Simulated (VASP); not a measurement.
# Si32C (a cell with a defect) in VASP: further runs

Runs on Si32C (a cell with a defect). Level: PBE. Tasks: single point.

All numbers are computed with VASP 6.6.1; they aren't measurements. Logs are shortened: lines on timing, memory, paths and dates and some standing lists are left out, and cuts for length are marked.

### 1 The cell of the first run

The cell holds a defect, 33 atoms: a = 9.474 Å, b = 9.474 Å, c = 9.474 Å, α = 109.47°, β = 109.47°, γ = 109.47°.

### 2 Single point, PBE (with an interstitial atom, then relaxed in part)

INCAR

```
  ALGO = Normal
  EDIFF = 1E-7
  ENCUT = 520
  GGA = PE
  ISIF = 2
  ISMEAR = 0
  LASPH = T
  LCHARG = F
  LREAL = Auto
  LWAVE = F
  NBANDS = 88
  NELM = 80
  PREC = Accurate
  SIGMA = 0.02
```

KPOINTS

```
Automatic mesh
0
Gamma
  2 2 2
  0.5 0.5 0.5
```

POSCAR

```
Si32C
1.0
   -5.4700936587      5.4700936587     -5.4700936587
    5.4700936587      5.4700936587      5.4700936587
    5.4700936587     -5.4700936587     -5.4700936587
Si C
32 1
Direct
    0.2612456798      0.2553409550      0.7556392103
   -0.0000113470      0.4916422016      0.7359188200
    0.4914685188      0.2363442682      0.4864404359
    0.7464426794      0.7394134369      0.7479945478
    0.2538515322      0.5017596894      0.4934990351
    0.4920689943     -0.0125839094      0.7366947527
    0.0000213530      0.7564282427      0.5267314566
    0.7462907041      0.2479384997      0.2397072646
    0.5079251274      0.4952473611      0.2446230064
    0.7387082760     -0.0059866905      0.4943082274
   -0.0000208137      0.2351351964     -0.0080992181
    0.2252783753      0.7094041625      0.2091255752
    0.0000377978      0.0275938680      0.2580454271
    0.7747429158      0.4841872667     -0.0161031591
    0.5085337884      0.7448763860     -0.0051236198
    0.2536917296     -0.0069533463      0.0016606887
    0.2577685663      0.2603268587      0.5062420057
    0.0000680757      0.4951711113      0.4877605359
    0.4999602906      0.2453384902      0.2449229383
    0.7427250389      0.7482447497      0.5025595546
    0.2544891824      0.4842916111      0.2388303569
    0.4716013743     -0.0241647562      0.4758133454
    0.0000357167      0.8062162781      0.3059939631
    0.7455067116      0.2298574719     -0.0156259060
    0.5283954962      0.5042558167      0.0042347477
    0.7422461974      0.0025147756      0.2484158027
   -0.0000377018      0.2441753896      0.7445715001
    0.2552257775      0.7385920079     -0.0156149394
    0.0000668177     -0.0129877919     -0.0037624600
    0.7447814176      0.4834085499      0.7291947273
    0.5002162767      0.7455419119      0.7449754215
    0.2572731312      0.0055698526      0.7598771265
    0.0000205816      0.6488275782      0.1427817378
```

Potentials or basis: VASP PAW PBE potentials, release 64 (Si, C).

Run with:

```sh
> cat potpaw_PBE.64/Si/POTCAR potpaw_PBE.64/C/POTCAR > POTCAR
> mpirun -np 1 vasp_std > vasp.out
```

OUTCAR:

```text
EDIFF = 1E-7
   ENCUT = 520
   GGA = PE
   ISIF = 2
   ISMEAR = 0
   LASPH = T
   LREAL = Auto
   NELM = 80
   PREC = Accurate

 ion  position               nearest neighbor table
   1  0.261  0.255  0.756-  32 2.37  17 2.37  27 2.41  25 2.42
   2  1.000  0.492  0.736-  18 2.36  28 2.37  30 2.37  27 2.37
   3  0.491  0.236  0.486-  19 2.34  30 2.35  17 2.36  22 2.38
   4  0.746  0.739  0.748-  20 2.34  31 2.34  30 2.37  29 2.37
   5  0.254  0.502  0.493-  17 2.34  31 2.34  21 2.37  18 2.37
   6  0.492  0.987  0.737-  31 2.34  24 2.35  32 2.36  22 2.38
   7  0.000  0.756  0.527-  23 2.29  32 2.34  20 2.34  18 2.38
   8  0.746  0.248  0.240-  26 2.34  19 2.34  24 2.36  18 2.37
   9  0.508  0.495  0.245-  19 2.34  21 2.35  20 2.36  25 2.38
  10  0.739  0.994  0.494-  20 2.37  26 2.37  27 2.41  22 2.42
  11  1.000  0.235  0.992-  29 2.37  21 2.37  24 2.37  27 2.37
  12  0.225  0.709  0.209-  33 1.82  28 2.33  21 2.33  22 2.47  23 2.88
  13  0.000  0.028  0.258-  23 2.29  17 2.34  26 2.34  29 2.38
  14  0.775  0.484  0.984-  33 1.82  30 2.33  24 2.33  25 2.47  23 2.88
  15  0.509  0.745  0.995-  31 2.34  28 2.35  26 2.36  25 2.38
  16  0.254  0.993  0.002-  32 2.34  19 2.34  28 2.37  29 2.37
  17  0.258  0.260  0.506-  13 2.34   5 2.34   3 2.36   1 2.37
  18  0.000  0.495  0.488-   2 2.36   5 2.37   8 2.37   7 2.38
  19  0.500  0.245  0.245-   8 2.34  16 2.34   9 2.34   3 2.34
  20  0.743  0.748  0.503-   7 2.34   4 2.34   9 2.36  10 2.37
  21  0.254  0.484  0.239-  12 2.33   9 2.35   5 2.37  11 2.37
  22  0.472  0.976  0.476-   6 2.38   3 2.38  10 2.42  12 2.47
  23  0.000  0.806  0.306-  33 1.75  13 2.29   7 2.29  14 2.88  12 2.88
  24  0.746  0.230  0.984-  14 2.33   6 2.35   8 2.36  11 2.37
  25  0.528  0.504  0.004-   9 2.38  15 2.38   1 2.42  14 2.47
  26  0.742  0.003  0.248-  13 2.34   8 2.34  15 2.36  10 2.37
  27  1.000  0.244  0.745-   2 2.37  11 2.37   1 2.41  10 2.41
  28  0.255  0.739  0.984-  12 2.33  15 2.35  16 2.37   2 2.37
  29  0.000  0.987  0.996-  11 2.37  16 2.37   4 2.37  13 2.38
  30  0.745  0.483  0.729-  14 2.33   3 2.35   4 2.37   2 2.37
  31  0.500  0.746  0.745-   5 2.34   4 2.34   6 2.34  15 2.34
  32  0.257  0.006  0.760-   7 2.34  16 2.34   6 2.36   1 2.37
  33  0.000  0.649  0.143-  23 1.75  14 1.82  12 1.82

  LATTYP: Found a body centered cubic cell.
 ALAT       =    10.9401873174

  Lattice vectors:

 A1 = (  -5.4700936587,   5.4700936587,  -5.4700936587)
 A2 = (   5.4700936587,   5.4700936587,   5.4700936587)
 A3 = (   5.4700936587,  -5.4700936587,  -5.4700936587)

Analysis of symmetry for initial positions (statically):
=====================================================================
 Subroutine PRICEL returns:
 Original cell was already a primitive cell.

 Routine SETGRP: Setting up the symmetry group for a
 body centered cubic supercell.
[... 170 lines left out ...]
   PSTRESS=    0.0 pullay stress
   NELECT =     132.0000    total number of electrons
   NUPDOWN=      -1.0000    fix difference up-down
   EMIN   =  10.00;   EMAX   =-10.00  energy-range for DOS
   EFERMI =   0.00;   METHOD = LEGACY
   ISMEAR =     0;   SIGMA  =   0.02  broadening in eV -4-tet -1-fermi 0-gaus
   EFERMI_NEDOS =   21; number of points for ismear=-14 and -15
   IALGO  =     38    algorithm
   IMIX   =      4    mixing-type and parameters
     AMIX     =   0.40;   BMIX     =  1.00
     AMIX_MAG =   1.60;   BMIX_MAG =  1.00
  volume/ion in A,a.u.               =      19.84       133.88
  Fermi-wavevector in a.u.,A,eV,Ry     =   0.959956  1.814054 12.537983  0.921516
  Thomas-Fermi vector in A             =   2.089198
   LORBIT       =      0    0 simple, 1 ext, 2 COOP (PROOUT), +10 PAW based schemes
   GGA     = PE    functional components
   LHFCALC =     F    Hartree Fock is set to
   AEXX    =    0.0000 exact exchange contribution
   IVDW    =     0    specifies the selected vdW correction
   LEPSILON=     F    determine dielectric tensor
   LRPA    =     F    only Hartree local field effects (RPA)
 non-spin polarized calculation
 Gauss-broadening in eV      SIGMA  =   0.02
  energy-cutoff  :      520.00
  volume of cell :      654.70
 maximum number of plane-waves:     17628
 NGX is ok and might be reduce to    70

 number of electron     132.0000000 magnetization

 Free energy of the ion-electron system (eV)
  ---------------------------------------------------
  ext. energy  EPLUGINS =         0.00000000
  ---------------------------------------------------
  free energy    TOTEN  =      -179.31028064 eV

  energy without entropy =     -179.31028063  energy(sigma->0) =     -179.31028064

 E-fermi :   6.1385     XC(G=0):  -9.4000

 val. band max:        6.0660861773   @ k =  -0.2500   0.2500   0.2500
 cond. band min:       6.2108367453   @ k =  -0.2500   0.2500   0.2500
 fundamental gap:      0.1447505681
 Fermi energy:         6.1384611170

 k-point     1 :       0.2500    0.2500    0.2500
  band No.  band energies     occupation
      1      -7.0142      2.00000
      2      -5.4298      2.00000
      3      -5.4219      2.00000
      4      -5.3860      2.00000
      5      -4.7086      2.00000
      6      -3.7364      2.00000
[... 313 lines left out ...]
     77       7.9929      0.00000
     78       8.0244      0.00000
 [bands above 78 left out]

------------------------ aborting loop because EDIFF is reached ----------------------------------------

  FORCE on cell =-STRESS in cart. coord.  units (eV):
  Direction    XX          YY          ZZ          XY          YZ          ZX
  --------------------------------------------------------------------------------------
  -------------------------------------------------------------------------------------
  Total       13.5411476     -0.4039529     -0.4054508      0.0283574      4.0875529      0.0291393
  in kB       33.1376553     -0.9885464     -0.9922119      0.0693956     10.0029867      0.0713091
  external PRESSURE =      10.3856323 kB  Pullay stress =       0.0000000 kB

 VOLUME and BASIS-vectors are now :
 -----------------------------------------------------------------------------
  energy-cutoff  :      520.00
  volume of cell :      654.70
      direct lattice vectors                 reciprocal lattice vectors
    -5.470093659  5.470093659 -5.470093659     0.000000000  0.091406113 -0.091406113
     5.470093659  5.470093659  5.470093659     0.091406113  0.091406113  0.000000000
     5.470093659 -5.470093659 -5.470093659     0.091406113  0.000000000 -0.091406113

 POSITION                                       TOTAL-FORCE (eV/Angst)
 -----------------------------------------------------------------------------------
      4.10112     -1.30764     -4.16572        -0.000877      0.001982     -0.000885
      1.24484      4.13382     -6.80625         0.002141      0.000017     -0.000266
      1.26532      1.32033     -4.05643         0.001277      0.003529      0.001496
      4.05315      4.03617     -4.13005         0.000981     -0.000691      0.001825
      4.05557      1.43378     -1.34341        -0.000600     -0.000341     -0.001581
      6.73938      4.06313     -1.32019         0.003208     -0.002419     -0.003571
[... 25 lines left out ...]
      2.77976     -2.71882     -5.53344        -0.004518     -0.002176      0.000407
      4.33006      2.76823      2.76801        -0.011297      0.001794      0.000996
 -----------------------------------------------------------------------------------
    total drift:                               -0.017305     -0.005385     -0.002781

  FREE ENERGIE OF THE ION-ELECTRON SYSTEM (eV)
  ---------------------------------------------------
  free  energy   TOTEN  =      -179.3102806430 eV

  energy  without entropy=     -179.3102806314  energy(sigma->0) =     -179.31028064
```

stdout:

```text
POSCAR found type information on POSCAR SiC
 POSCAR found :  2 types and      33 ions
 scaLAPACK will be used
 LDA part: xc-table for (Slater+PW92), standard interpolation
 POSCAR, INCAR and KPOINTS ok, starting setup
 FFT: planning ... GRIDC
 FFT: planning ... GRID_SOFT
 FFT: planning ... GRID
 WAVECAR not read
 entering main loop
```

It took 6.6 min on 1 thread of Intel Xeon Platinum 8559C (Emerald Rapids), shared host; peak memory 0.74 GiB.

What came out:

- Free energy: -179.3103 eV
- Pressure: 1.0 GPa
- Largest force: 0.013 eV/Å
- Band gap on the k mesh: 0.14 eV

Forces in eV/Å, atoms in the order of the input:
```
Si  -0.001  0.002 -0.001
Si   0.002  0.000  0.000
Si   0.001  0.004  0.001
Si   0.001 -0.001  0.002
Si  -0.001  0.000 -0.002
Si   0.003 -0.002 -0.004
Si   0.006  0.004  0.005
Si   0.002 -0.002  0.000
Si   0.004 -0.001 -0.002
Si   0.001  0.001  0.001
Si   0.000  0.000 -0.001
Si   0.002 -0.001  0.002
Si   0.001 -0.004 -0.003
Si   0.000  0.002 -0.001
Si   0.002  0.001  0.002
Si  -0.002  0.002 -0.001
Si  -0.003 -0.002  0.001
Si   0.000  0.002  0.004
Si  -0.006  0.000  0.003
Si  -0.004  0.001 -0.002
Si   0.003  0.003 -0.003
Si  -0.003  0.002 -0.001
Si   0.013  0.001  0.000
Si   0.000 -0.002  0.003
Si  -0.002 -0.001  0.002
Si  -0.003  0.001 -0.003
Si  -0.005  0.001  0.001
Si   0.003  0.001 -0.003
Si   0.003 -0.003  0.000
Si   0.002 -0.003 -0.002
Si  -0.005 -0.003  0.000
Si  -0.005 -0.002  0.000
C   -0.011  0.002  0.001
```

Stress tensor (GPa, compression positive):
```
 3.31  0.01  0.01
 0.01 -0.10  1.00
 0.01  1.00 -0.10
```

Caveat: the cell differs from its parent crystal (with an interstitial atom, then relaxed in part).

### 3 Single point, PBE

INCAR

```
PREC = Accurate
ENCUT = 520
EDIFF = 1E-6
ISMEAR = 0
SIGMA = 0.02
LREAL = Auto
LASPH = T
NELM = 100
ALGO = Normal
ISIF = 2
LWAVE = F
LCHARG = F
GGA = PE
NBANDS = 88
```

KPOINTS is that of step 2.

POSCAR

```
Si32C
1.0
   -5.4700936587      5.4700936587     -5.4700936587
    5.4700936587      5.4700936587      5.4700936587
    5.4700936587     -5.4700936587     -5.4700936587
Si C
32 1
Direct
    0.2612170996      0.2608150041      0.7610419053
   -0.0000399445      0.4971162597      0.7413214934
    0.4914400315      0.2418184372      0.4918432239
    0.7464140936      0.7448875201      0.7533972464
    0.2538229849      0.5072337282      0.4989017867
    0.4920403869     -0.0071098417      0.7420974399
   -0.0000072211      0.7619023110      0.5321341245
    0.7462621766      0.2534125714      0.2451099714
    0.5078966053      0.5007214996      0.2500257921
    0.7386797653     -0.0005125141      0.4997110051
   -0.0000493593      0.2406092258     -0.0026964803
    0.2252498909      0.7148782533      0.2145283195
    0.0000092320      0.0330678982      0.2634481400
    0.7747143403      0.4896613600     -0.0107004566
    0.5085052786      0.7503504978      0.0002791543
    0.2536632070     -0.0014792251      0.0070634988
    0.2577401024      0.2658010248      0.5116448044
    0.0000394874      0.5006451755      0.4931632196
    0.4999317508      0.2508126159      0.2503256956
    0.7426965155      0.7537189045      0.5079623263
    0.2544606339      0.4897657457      0.2442331125
    0.4715728214     -0.0186906306      0.4812160749
    0.0000072211      0.8116903982      0.3113966792
    0.7454781864      0.2353316196     -0.0102231339
    0.5283669130      0.5097299377      0.0096374949
    0.7422176389      0.0079888943      0.2538185060
   -0.0000662694      0.2496494732      0.7499742703
    0.2551972758      0.7440661447     -0.0102121652
    0.0000382078     -0.0075136739      0.0016402827
    0.7447528789      0.4888826713      0.7345974769
    0.5001877794      0.7510160257      0.7503781939
    0.2572445899      0.0110439608      0.7652798583
   -0.0000079523      0.6543016854      0.1481844829
```

Potentials or basis: VASP PAW PBE potentials, release 64 (Si, C).

Run with:

```sh
> cat potpaw_PBE.64/Si/POTCAR potpaw_PBE.64/C/POTCAR > POTCAR
> mpirun -np 1 vasp_std > vasp.out
```

Wall time 6.2 min (1 thread of Intel Xeon Platinum 8559C (Emerald Rapids), shared host); peak memory 0.73 GiB.

It converged, with:

- Free energy: -179.3099 eV
- Pressure: 1.0 GPa
- Largest force: 0.019 eV/Å
- Band gap on the k mesh: 0.14 eV

Forces in eV/Å, atoms in the order of the input:
```
Si  -0.003  0.000  0.000
Si   0.005  0.000  0.000
Si  -0.001  0.003  0.001
Si   0.001 -0.002  0.003
Si  -0.001  0.003 -0.003
Si   0.000 -0.003 -0.001
Si   0.001  0.007  0.007
Si   0.002 -0.003  0.002
Si   0.002  0.002 -0.002
Si  -0.002  0.002 -0.001
Si   0.006  0.000  0.000
Si  -0.002  0.000  0.000
Si   0.000 -0.007 -0.006
Si  -0.004  0.000  0.000
Si   0.000  0.000  0.000
Si  -0.002  0.003 -0.003
Si   0.002 -0.002  0.002
Si   0.000  0.000  0.001
Si   0.000  0.000  0.002
Si   0.000  0.002 -0.002
Si   0.000  0.003  0.002
Si   0.000  0.001 -0.002
Si   0.015  0.001  0.000
Si  -0.002  0.002  0.003
Si   0.000 -0.001  0.001
Si   0.002  0.001 -0.003
Si   0.001  0.002  0.002
Si   0.001 -0.002 -0.002
Si  -0.002 -0.001  0.002
Si  -0.001 -0.004 -0.004
Si   0.001 -0.002  0.001
Si   0.000 -0.003  0.001
C   -0.019 -0.001 -0.001
```

Stress tensor (GPa, compression positive):
```
 3.31  0.01  0.01
 0.01 -0.10  1.00
 0.01  1.00 -0.10
```

Levels at points of the mesh, in eV from the valence-band top:
```
           k point  band 62  band 63  band 64  band 65  band 66  band 67  band 68  band 69  band 70  band 71
(0.25, 0.25, 0.25)    -1.17    -1.14    -1.11    -1.03    -0.33     0.21     0.84     0.98     1.00     1.04
```
